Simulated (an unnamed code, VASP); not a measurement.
**B3I: VASP beside the unnamed code**

```
B I
1.0
    -1.55044    1.55044    6.93037
     1.55044   -1.55044    6.93037
     1.55044    1.55044   -6.93037
B I
3 1
Direct
  0.50000 0.50000 0.00000
  0.25000 0.75000 0.50000
  0.75000 0.25000 0.50000
  0.00000 0.00000 0.00000
```

Alike in both runs: functional PBE; k mesh 20 × 20 × 20; occupations gaussian, width 0.1 eV; no spin polarisation.

The unnamed code relaxed the structure, and its values are those at the end. VASP's run is a single point on that final structure, the one shown.

|  | VASP | unnamed code |
| --- | --- | --- |
| version | VASP 6.6.1 | unnamed code |
| potentials or method | VASP PAW PBE potentials, release 64 (B, I) | scalar-relativistic, plane waves, PAW |
| plane-wave cutoff (eV) | 520 | 420 |
| valence electrons in the cell | 16 | 26 |

|  | VASP | unnamed code | unnamed code less VASP |
| --- | --- | --- | --- |
| gap on the k mesh at the Fermi level (eV) | none | none | - |
| pressure (GPa) | -0.1 | 0.0 | +0.07 |

A gap of «none» marks a metal or a gap that the smearing closes. VASP's potentials hold 16 valence electrons a cell and the unnamed code's 26, so a difference there can come from the potentials and not from the codes.

Neither program's run includes spin-orbit coupling.

Time and hardware:

- unnamed code: 82 s of wall time on 1 thread of an Arm Neoverse V2, started by `dft run input.yaml --threads 1 --pin off --max-ram 2560MiB --backend cpu --events-out ev --progress --plain --runs-dir out`.

Each run was timed once on a host shared with other jobs, which can slow it. The unnamed code's time covers its whole relaxation, of 2 steps. The unnamed code was a development build.
